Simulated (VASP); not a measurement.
CrBrO:

```
Cr O Br
1.0
     3.83688    0.00000    0.00000
     0.00000    3.21015    0.00000
     0.00000    0.00000    8.30347
Cr O Br
2 2 2
Direct
  0.25000 0.25000 0.10200
  0.75000 0.75000 0.89800
  0.25000 0.75000 0.96500
  0.75000 0.25000 0.03500
  0.25000 0.75000 0.32000
  0.75000 0.25000 0.68000
```

| Item | Value |
| --- | --- |
| Program | VASP 6.6.1 |
| Task | relaxation of cell and atoms |
| Functional | LDA |
| Potentials or basis | VASP PAW LDA potentials, release 64 (Cr_pv, O, Br) |
| Cutoff | 600 eV |
| k mesh | 5 × 6 × 2 |
| Occupations | fermi-dirac, width 0.1 eV |
| Spin | no spin polarisation |

At the start: pressure -6.0 GPa; volume 17.05 Å³/atom.

Task: Where does the relaxation end?

Result: Over 28 steps the energy falls by 107.8 meV/atom and the volume is 15.07 Å³/atom (-11.6 %); space group Pmmn (No. 59, to 0.1 Å) before and after.

Step by step:
```tsv
step	energy change (eV)	largest force (eV/Å)	pressure (GPa)	volume (Å³)
1	0.0000	1.1195	-5.99	102.27
2	-0.1709	0.7299	6.27	93.07
3	-0.2265	0.6533	1.60	95.89
4	-0.2882	0.4743	-0.04	96.59
5	-0.2954	0.4425	-0.76	96.95
6	-0.3540	0.5603	-1.21	96.81
7	-0.4856	0.5891	-2.65	96.29
8	-0.4904	0.6226	-3.27	96.00
9	-0.4934	0.6127	-3.00	96.12
10	-0.5368	0.4912	-1.69	94.59
11	-0.5542	0.5750	0.03	92.68
12	-0.5865	0.3727	-0.06	92.51
13	-0.6121	0.1271	-0.14	92.18
14	-0.6307	0.0698	-0.29	91.98
15	-0.6444	0.0533	-0.41	91.59
16	-0.6452	0.0562	0.22	91.14
17	-0.6452	0.0558	0.12	91.20
18	-0.6456	0.0375	0.00	91.22
19	-0.6457	0.0450	-0.10	91.23
20	-0.6460	0.0288	-0.06	91.13
21	-0.6462	0.0125	-0.06	91.03
22	-0.6464	0.0202	-0.09	90.84
23	-0.6465	0.0171	0.12	90.62
24	-0.6465	0.0173	0.11	90.63
25	-0.6466	0.0078	0.06	90.59
26	-0.6467	0.0186	-0.06	90.47
27	-0.6467	0.0116	-0.05	90.50
28	-0.6468	0.0087	-0.01	90.41
```

Final structure:
```
Cr O Br
1.0
     3.74419    0.00000    0.00000
     0.00000    3.19292    0.00000
     0.00000    0.00000    7.56258
Cr O Br
2 2 2
Cartesian
  0.9360 0.7982 0.6293
  2.8081 2.3947 6.9333
  0.9360 2.3947 6.9810
  2.8081 0.7982 0.5816
  0.9360 2.3947 2.4491
  2.8081 0.7982 5.1135
```

Caveat: the k points lie up to 0.42 Å⁻¹ apart in the final cell; the run has no spin polarisation.

The LDA cell relaxation behind this (6 atoms in its input) took 23 min (wall time) on one MPI rank of AMD EPYC 7R13 (Zen 3). The command was `mpirun -np 1 vasp_std > vasp.out`. The host was shared with other jobs, which can slow a run.
